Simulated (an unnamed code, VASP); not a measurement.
**PtSe2: VASP beside the unnamed code**

Contents of INCAR:

```
SYSTEM = PtSe2
ALGO = Normal ; EDIFF = 1E-6
ENCUT = 520 ; GGA = PE
ISIF = 2 ; ISMEAR = 0
ISPIN = 2 ; LASPH = .TRUE.
LCHARG = .FALSE. ; LMAXMIX = 4
LORBIT = 11 ; LREAL = .FALSE.
LWAVE = .FALSE. ; MAGMOM = 1 0 0
NBANDS = 22 ; NELM = 150
PREC = Accurate ; SIGMA = 0.1
```

File KPOINTS:

```
k-points
0
G
  4 4 6
  0 0 0
```

Contents of POSCAR:

```
PtSe2
1.0
    2.7130915752     -3.6940126989      0.0000000000
    2.7130915752      3.6940126989      0.0000000000
    0.0000000000      0.0000000000      3.7094250778
Pt Se
1 2
Direct
    0.0000000000      0.0000000000      0.5939835134
    0.0000000000      0.5000000000      0.3350210083
    0.5000000000      0.0000000000      0.3350210083
```

Input for the unnamed code:

```yaml
crystal:
  lattice:
    - [2.7130915752, -3.6940126989, 0.0]
    - [2.7130915752, 3.6940126989, 0.0]
    - [0.0, 0.0, 3.7094250778]
  atoms:
    - { symbol: Pt, position: [0.0, 0.0, 0.5939835134], spin: 1.0 }
    - { symbol: Se, position: [0.0, 0.5, 0.3350210083] }
    - { symbol: Se, position: [0.5, 0.0, 0.3350210083] }
basis:
  ecutwfc: 420
kpoints:
  mp_grid: { grid: [4, 4, 6] }
hamiltonian:
  xc: pbe
scf:
  occupations: { method: gaussian, width: 0.1 }
  lower_state_search: "off"
output:
  forces: true
  stress: true
  eigenvalues: true
  populations: true
magnetization:
  spin_polarized: true
```

Alike in both runs: task single point; functional PBE; k mesh 4 × 4 × 6; occupations gaussian, width 0.1 eV; collinear spin.

|  | VASP | unnamed code |
| --- | --- | --- |
| version | VASP 6.6.1 | unnamed code |
| potentials or method | VASP PAW PBE potentials, release 64 (Pt, Se) | scalar-relativistic, plane waves, PAW |
| plane-wave cutoff (eV) | 520 | 420 |
| valence electrons in the cell | 22 | 50 |

```csv
,VASP,unnamed code,unnamed code less VASP
gap on the k mesh at the Fermi level (eV),none,none,-
pressure (GPa),0.0,0.0,-0.02
rms of the force components (eV/Å),0.011,0.001,-0.0094
net moment per atom (μB),0.00,0.00,0.000
```

Atom by atom the forces differ by 0.009 eV/Å (rms over components). A gap of «none» marks a metal or a gap that the smearing closes. VASP's potentials hold 22 valence electrons a cell and the unnamed code's 50, so a difference there can come from the potentials and not from the codes. The unnamed code's warnings: seeded moment not kept.

Spin-orbit coupling is off throughout.

Cost of the runs:

- unnamed code: 28 s of wall time on 1 thread of an Arm Neoverse V1, started by `dft run input.yaml --threads 1 --pin off --max-ram 2560MiB --backend cpu --events-out ev --progress --plain --runs-dir out`.

Each run was timed once on a shared host, so it is rough. A run may also have computed things that aren't shown. The unnamed code was a development build.
